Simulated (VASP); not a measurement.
# Sn8O15 (a cell with a defect) in VASP: a series of runs, part 2 of 2

VASP 6.6.1. The steps go on from the part before.

## 3. Single point, LDA

Contents of INCAR:

```
  PREC = Accurate
  ENCUT = 520
  EDIFF = 1E-6
  ISMEAR = -1
  SIGMA = 0.01
  LREAL = F
  LASPH = T
  NELM = 120
  ALGO = Normal
  ISIF = 2
  LWAVE = F
  LCHARG = F
  GGA = CA
  NBANDS = 118
  GGA_COMPAT = F
```

Contents of KPOINTS:

```
Automatic mesh
0
Gamma
  1 1 1
  0.25 0.25 0.25
```

Contents of POSCAR:

```
Sn8O15
1.0
    4.8274600320      4.8274600320      0.0000000000
   -4.8274600320      4.8274600320      0.0000000000
    0.0000000000      0.0000000000      6.4759066843
Sn O
8 15
Direct
    0.0041939867      0.4978045598      0.2534992409
    0.4970883814     -0.0007022217      0.2506441328
   -0.0005803473     -0.0013909325      0.0003457249
    0.5022238272      0.4990007507      0.0005111256
    0.0039566225      0.4992705070      0.7479134075
    0.4983106207     -0.0009428518      0.7507123180
   -0.0025070164     -0.0010589852      0.5004349908
    0.4994978358      0.4995401928      0.5006547096
    0.0028158753      0.8052196301      0.2523785837
    0.4899982007      0.3055913173      0.2512959647
    0.0005495877      0.1907249295      0.2512307874
    0.4898875722      0.6929958000      0.2508241524
    0.3054056064     -0.0011006058      0.0000625026
    0.8095315905      0.4997338408      0.0015541475
    0.1959757599      0.4980647990      0.0008859544
    0.6920802329      0.0012727040      0.0014600828
    0.0002573989      0.8062356309      0.7488160696
    0.4939711899      0.3053467474      0.7497704802
    0.0007985869      0.1919016774      0.7490870664
    0.4974371038      0.6930510199      0.7510544481
    0.3048519738      0.0005261073      0.5010272561
    0.8023264107      0.4993349834      0.5007004336
    0.6911267432     -0.0013206625      0.5000574973
```

Potentials or basis: VASP PAW LDA potentials, release 64 (Sn_d, O).

On the command line:

```console
cat potpaw_LDA.64/Sn_d/POTCAR potpaw_LDA.64/O/POTCAR > POTCAR
mpirun -np 1 vasp_std > vasp.out
```

OUTCAR:

```text
PREC = Accurate
   ENCUT = 520
   EDIFF = 1E-6
   ISMEAR = -1
   LREAL = F
   LASPH = T
   NELM = 120
   ISIF = 2
   GGA = CA

 ion  position               nearest neighbor table
   1  0.004  0.498  0.253-  15 2.10  11 2.10   9 2.10  14 2.10  22 2.11   5 3.20   5 3.27   8 3.74

   2  0.497  0.999  0.251-  13 2.08  21 2.09  23 2.09  10 2.09  12 2.09  16 2.09   6 3.24   6 3.24

   3  0.999  0.999  0.000-  11 2.09  13 2.09  17 2.09  19 2.10  16 2.10   9 2.10   7 3.24   7 3.24
[... 12 lines left out ...]
  10  0.490  0.306  0.251-   8 2.09   2 2.09   4 2.09
  11  0.001  0.191  0.251-   7 2.08   3 2.09   1 2.10
  12  0.490  0.693  0.251-   8 2.09   2 2.09   4 2.09
  13  0.305  0.999  0.000-   6 2.08   2 2.08   3 2.09
  14  0.810  0.500  0.002-   4 2.10   1 2.10   5 2.11
  15  0.196  0.498  0.001-   4 2.09   1 2.10   5 2.10
  16  0.692  0.001  0.001-   2 2.09   6 2.09   3 2.10
  17  0.000  0.806  0.749-   7 2.08   3 2.09   5 2.10
  18  0.494  0.305  0.750-   8 2.09   6 2.09   4 2.09
  19  0.001  0.192  0.749-   7 2.08   3 2.10   5 2.10
  20  0.497  0.693  0.751-   6 2.09   4 2.09   8 2.09
  21  0.305  0.001  0.501-   2 2.09   6 2.09   7 2.10
  22  0.802  0.499  0.501-   8 2.07   5 2.11   1 2.11
  23  0.691  0.999  0.500-   2 2.09   6 2.09   7 2.09

  LATTYP: Found a simple tetragonal cell.
 ALAT       =     6.8270594491
 C/A-ratio  =     0.9485645661

  Lattice vectors:

 A1 = (   4.8274600320,   4.8274600320,   0.0000000000)
 A2 = (  -4.8274600320,   4.8274600320,   0.0000000000)
 A3 = (   0.0000000000,   0.0000000000,   6.4759066843)

Analysis of symmetry for initial positions (statically):
=====================================================================
 Subroutine PRICEL returns:
 Original cell was already a primitive cell.

 Routine SETGRP: Setting up the symmetry group for a
 simple tetragonal supercell.

 Subroutine GETGRP returns: Found  1 space group operations
 (whereof  1 operations were pure point group operations)
 out of a pool of 16 trial point group operations.

The static configuration has the point symmetry C_1 .

Analysis of symmetry for dynamics (positions and initial velocities):
=====================================================================
 Subroutine PRICEL returns:
 Original cell was already a primitive cell.

 Routine SETGRP: Setting up the symmetry group for a
 simple tetragonal supercell.

 Subroutine GETGRP returns: Found  1 space group operations
 (whereof  1 operations were pure point group operations)
 out of a pool of 16 trial point group operations.

The dynamic configuration has the point symmetry C_1 .

 Subroutine INISYM returns: Found  1 space group operations
 (whereof  1 operations are pure point group operations),
 and found     1 'primitive' translations

----------------------------------------------------------------------------------------

                                     Primitive cell

  volume of cell :     301.8339

  direct lattice vectors                    reciprocal lattice vectors
     4.827460032  4.827460032  0.000000000     0.103574136  0.103574136  0.000000000
    -4.827460032  4.827460032  0.000000000    -0.103574136  0.103574136  0.000000000
     0.000000000  0.000000000  6.475906684     0.000000000  0.000000000  0.154418531

  length of vectors
[... 81 lines left out ...]
  0.250000  0.250000  0.250000      2.000000
 -0.250000  0.250000  0.250000      2.000000
 -0.250000 -0.250000  0.250000      2.000000
  0.250000 -0.250000  0.250000      2.000000
   k-points           NKPTS =      4   k-points in BZ     NKDIM =      4   number of bands    NBANDS=    118
   number of dos      NEDOS =    301   number of ions     NIONS =     23
   total plane-waves  NPLWV = 139968
   dimension x,y,z NGX =    54 NGY =   54 NGZ =   48
   dimension x,y,z NGXF=   108 NGYF=  108 NGZF=   96
   ions per type =               8  15
   NGX,Y,Z   is equivalent  to a cutoff of  13.15, 13.15, 12.32 a.u.
   NGXF,Y,Z  is equivalent  to a cutoff of  26.30, 26.30, 24.64 a.u.
 SYSTEM =  unknown system
   PREC   = accura    normal or accurate (medium, high low for compatibility)
   ISTART =      0    job   : 0-new  1-cont  2-samecut
   ICHARG =      2    charge: 1-file 2-atom 10-const
   ISPIN  =      1    spin polarized calculation?
   LNONCOLLINEAR =      F non collinear calculations
   LSORBIT =      F    spin-orbit coupling
   LASPH  =      T    aspherical Exc in radial PAW
   ENCUT  =  520.0 eV  38.22 Ry    6.18 a.u.  12.69 12.69 12.04*2*pi/ulx,y,z
   NELM   =    120;   NELMIN=  2; NELMDL= -5     # of ELM steps
   EDIFF  = 0.1E-05   stopping-criterion for ELM
   LREAL  =      F    real-space projection
   EDIFFG = 0.1E-04   stopping-criterion for IOM
   NSW    =      0    number of steps for IOM
   IBRION =     -1    ionic relax: 0-MD 1-quasi-New 2-CG
   NFREE  =      0    steps in history (QN), initial steepest desc. (CG)
   ISIF   =      2    stress and relaxation
   ISYM   =      2    0-nonsym 1-usesym 2-fastsym
   POTIM  = 0.5000    time-step for ionic-motion
   TEBEG  =    0.0;   TEEND  =   0.0 temperature during run
   PSTRESS=    0.0 pullay stress
   NELECT =     202.0000    total number of electrons
   NUPDOWN=      -1.0000    fix difference up-down
   EMIN   =  10.00;   EMAX   =-10.00  energy-range for DOS
   EFERMI =   0.00;   METHOD = LEGACY
   ISMEAR =    -1;   SIGMA  =   0.01  broadening in eV -4-tet -1-fermi 0-gaus
   EFERMI_NEDOS =   21; number of points for ismear=-14 and -15
   IALGO  =     38    algorithm
   IMIX   =      4    mixing-type and parameters
     AMIX     =   0.40;   BMIX     =  1.00
     AMIX_MAG =   1.60;   BMIX_MAG =  1.00
  volume/ion in A,a.u.               =      13.12        88.56
  Fermi-wavevector in a.u.,A,eV,Ry     =   1.431977  2.706044 27.899528  2.050557
  Thomas-Fermi vector in A             =   2.551655
   LORBIT       =      0    0 simple, 1 ext, 2 COOP (PROOUT), +10 PAW based schemes
   GGA     = CA    functional components
   LHFCALC =     F    Hartree Fock is set to
   AEXX    =    0.0000 exact exchange contribution
   IVDW    =     0    specifies the selected vdW correction
   LEPSILON=     F    determine dielectric tensor
   LRPA    =     F    only Hartree local field effects (RPA)
 non-spin polarized calculation
  energy-cutoff  :      520.00
  volume of cell :      301.83
 maximum number of plane-waves:      8114
 NGX is ok and might be reduce to    50

 number of electron     202.0000021 magnetization

 Free energy of the ion-electron system (eV)
  ---------------------------------------------------
  ext. energy  EPLUGINS =         0.00000000
  ---------------------------------------------------
  free energy    TOTEN  =      -158.89165628 eV

  energy without entropy =     -158.89165628  energy(sigma->0) =     -158.89165628

 E-fermi :   6.2616     XC(G=0): -11.3708

 val. band max:        5.9818009423   @ k =  -0.2500   0.2500   0.2500
 cond. band min:       7.7111254022   @ k =  -0.2500   0.2500   0.2500
 fundamental gap:      1.7293244599
 Fermi energy:         6.2616172641

 k-point     1 :       0.2500    0.2500    0.2500
  band No.  band energies     occupation
      1     -15.6769      2.00000
      2     -15.6620      2.00000
      3     -15.5989      2.00000
      4     -15.5827      2.00000
      5     -15.5092      2.00000
      6     -15.4851      2.00000
[... 453 lines left out ...]
    112      11.9893      0.00000
    113      12.2287      0.00000
 [bands above 113 left out]

------------------------ aborting loop because EDIFF is reached ----------------------------------------

  FORCE on cell =-STRESS in cart. coord.  units (eV):
  Direction    XX          YY          ZZ          XY          YZ          ZX
  --------------------------------------------------------------------------------------
  -------------------------------------------------------------------------------------
  Total      -13.8969031    -13.8061565    -17.7862956     -1.9832915      0.1102013      0.0383083
  in kB      -73.7667518    -73.2850557    -94.4122042    -10.5275951      0.5849641      0.2033460
  external PRESSURE =     -80.4880039 kB  Pullay stress =       0.0000000 kB

 VOLUME and BASIS-vectors are now :
 -----------------------------------------------------------------------------
  energy-cutoff  :      520.00
  volume of cell :      301.83
      direct lattice vectors                 reciprocal lattice vectors
     4.827460032  4.827460032  0.000000000     0.103574136  0.103574136  0.000000000
    -4.827460032  4.827460032  0.000000000    -0.103574136  0.103574136  0.000000000
     0.000000000  0.000000000  6.475906684     0.000000000  0.000000000  0.154418531

 POSITION                                       TOTAL-FORCE (eV/Angst)
 -----------------------------------------------------------------------------------
     -2.38289      2.42338      1.64164        -0.206265     -0.122163     -0.244393
     -2.42440      7.22374      1.62315        -0.014885     -0.002068     -0.005739
      0.00391      9.64540      0.00224         0.029159     -0.009934      0.013935
      0.01556      4.83337      0.00331         0.004071     -0.041769      0.040758
     -2.39111      2.42931      4.84342        -0.146095     -0.206624      0.281929
     -2.41733      7.22848      4.86154        -0.027552      0.027870      0.004040
[... 15 lines left out ...]
      1.46268      6.28372      3.24249         0.063268      0.036390     -0.046269
     -1.48470      8.15747      3.23833        -0.068452     -0.059854      0.006152
 -----------------------------------------------------------------------------------
    total drift:                               -0.001584      0.003358      0.000822

  FREE ENERGIE OF THE ION-ELECTRON SYSTEM (eV)
  ---------------------------------------------------
  free  energy   TOTEN  =      -158.8916562781 eV

  energy  without entropy=     -158.8916562781  energy(sigma->0) =     -158.89165628
```

It took 5.4 min on 1 thread of Intel Xeon 8481C, shared host; peak memory 0.32 GiB.

What came out:

```
Free energy            : -158.8917 eV
Pressure               : -8.0 GPa
Largest force          : 0.379 eV/Å
Band gap on the k mesh : 1.73 eV
```

Forces in eV/Å, atoms in the order of the input:
```
Sn  -0.206 -0.122 -0.244
Sn  -0.015 -0.002 -0.006
Sn   0.029 -0.010  0.014
Sn   0.004 -0.042  0.041
Sn  -0.146 -0.207  0.282
Sn  -0.028  0.028  0.004
Sn   0.003 -0.015 -0.017
Sn   0.269  0.248  0.000
O   -0.124  0.083 -0.022
O   -0.001  0.109 -0.023
O    0.040 -0.025  0.052
O    0.100  0.009  0.001
O    0.064  0.060 -0.005
O    0.084  0.052 -0.024
O   -0.062 -0.032 -0.060
O   -0.038 -0.100 -0.023
O   -0.055  0.084  0.026
O   -0.069  0.062  0.050
O    0.076 -0.087 -0.007
O   -0.014 -0.102 -0.017
O    0.093  0.031  0.018
O    0.063  0.036 -0.046
O   -0.068 -0.060  0.006
```

Stress tensor (GPa, compression positive):
```
-7.38 -1.05  0.02
-1.05 -7.33  0.06
 0.02  0.06 -9.44
```

Levels at points of the mesh, in eV from the valence-band top:
```
           k point  band 98  band 99  band 100  band 101  band 102  band 103  band 104  band 105
(0.25, 0.25, 0.25)    -1.61    -1.59     -1.26      0.00      1.74      2.15      2.68      3.50
```

Caveat: spin-orbit coupling is left out, which moves the levels of the heavy elements.

## 4. Single point, PBE, collinear spin

Contents of INCAR:

```
SYSTEM = Sn8O15
  PREC = Accurate
  ENCUT = 520
  EDIFF = 1E-6
  ISMEAR = -1
  SIGMA = 0.01
  LREAL = .False.
  LASPH = .True.
  NELM = 200
  ALGO = Normal
  ISIF = 2
  LWAVE = .False.
  LCHARG = .False.
  ISPIN = 2
  MAGMOM = 0 0 0 0 0 0 0 0 0.06 0.05 0.07 0.05 0.1 0.04 0.04 0.09 0.06 0.05 0.07 0.05 0.14 0.02 0.11
  LORBIT = 11
  NUPDOWN = 1.0
  GGA = PE
  NELECT = 201.0
  NBANDS = 122
  GGA_COMPAT = .False.
```

Contents of KPOINTS:

```
Automatic mesh
0
Gamma
  1 1 1
  0 0 0
```

Contents of POSCAR:

```
Sn8O15
1.0
    4.8274600320      4.8274600320      0.0000000000
   -4.8274600320      4.8274600320      0.0000000000
    0.0000000000      0.0000000000      6.4759066843
Sn O
8 15
Direct
   -0.0029497972      0.4987201109      0.2420800437
    0.4991020368     -0.0005334901      0.2506581283
    0.0032157203     -0.0008608117     -0.0005647868
    0.4934069873      0.4993915918     -0.0003802787
   -0.0092711755      0.4996693822      0.7595945625
    0.5006810655     -0.0002348141      0.7489268112
    0.0011088986     -0.0009074509      0.4995685856
    0.5193782607      0.5000412212      0.4997228048
    0.0084560226      0.8031612511      0.2514927718
    0.4904539054      0.3087454902      0.2542080226
    0.0027222991      0.1943351298      0.2514239555
    0.4858246455      0.6904345510      0.2537469182
    0.3088576741      0.0015091892     -0.0009555406
    0.7994136931      0.5016811900      0.0026894122
    0.1907906432      0.4967187054     -0.0021832034
    0.6951751699     -0.0013427057      0.0007461405
    0.0061732386      0.8035086469      0.7474519694
    0.4963055950      0.3084446497      0.7458565278
    0.0024195757      0.1955068264      0.7477540960
    0.4952107554      0.6909146006      0.7464802935
    0.3069389732      0.0026272042      0.5003235555
    0.8197184486      0.5017237280      0.4992578144
    0.6947271737     -0.0031001410      0.4989940244
```

Potentials or basis: VASP PAW PBE potentials, release 64 (Sn_d, O).

On the command line:

```console
cat potpaw_PBE.64/Sn_d/POTCAR potpaw_PBE.64/O/POTCAR > POTCAR
mpirun -np 1 vasp_gam > vasp.out
```

Wall time 2.8 min (1 thread of Intel Xeon (Emerald Rapids), shared host); peak memory 0.44 GiB.

Results (log left out):

```
Free energy                                           : -145.4717 eV
Largest force                                         : 0.407 eV/Å
Net moment                                            : 1.00 μB per cell
Site moments                                          : Sn -0.00, -0.01 (each value once); O +0.06, +0.04, +0.09, +0.03, +0.07, +0.05, +0.12, +0.02 (each value once) μB
Valence electrons inside the program's atomic spheres : Sn 12.24, 12.22, 12.21, 12.26 (each value once); O 5.02, 5.03, 5.05, 5.01 (each value once)
```

Forces on the atoms (eV/Å):
```
Sn   0.009  0.059 -0.036
Sn   0.138  0.149 -0.292
Sn  -0.093 -0.168  0.006
Sn   0.142  0.154  0.060
Sn   0.102  0.092  0.016
Sn   0.171  0.147  0.292
Sn  -0.095 -0.151 -0.001
Sn  -0.096 -0.091 -0.023
O    0.091  0.002  0.057
O    0.273 -0.279 -0.114
O   -0.109  0.092  0.077
O   -0.307  0.252 -0.069
O   -0.254 -0.196  0.001
O   -0.112 -0.115  0.013
O   -0.064 -0.119 -0.022
O    0.217  0.142 -0.029
O    0.106  0.000 -0.027
O    0.223 -0.272  0.097
O   -0.088  0.033 -0.078
O   -0.350  0.178  0.064
O   -0.158 -0.116  0.017
O    0.185  0.196 -0.024
O    0.068  0.011  0.015
```

Caveat: the k points lie up to 0.97 Å⁻¹ apart, too coarse for converged energies, forces and pressures; the cell carries a net charge on a neutralising background, which shifts energy and pressure; the cell is charged against a uniform background, so pressure and absolute levels hang on convention; spin-orbit coupling is left out, which moves the levels of the heavy elements; the total moment is fixed, so each spin has its own Fermi level and the state may be an excited one.
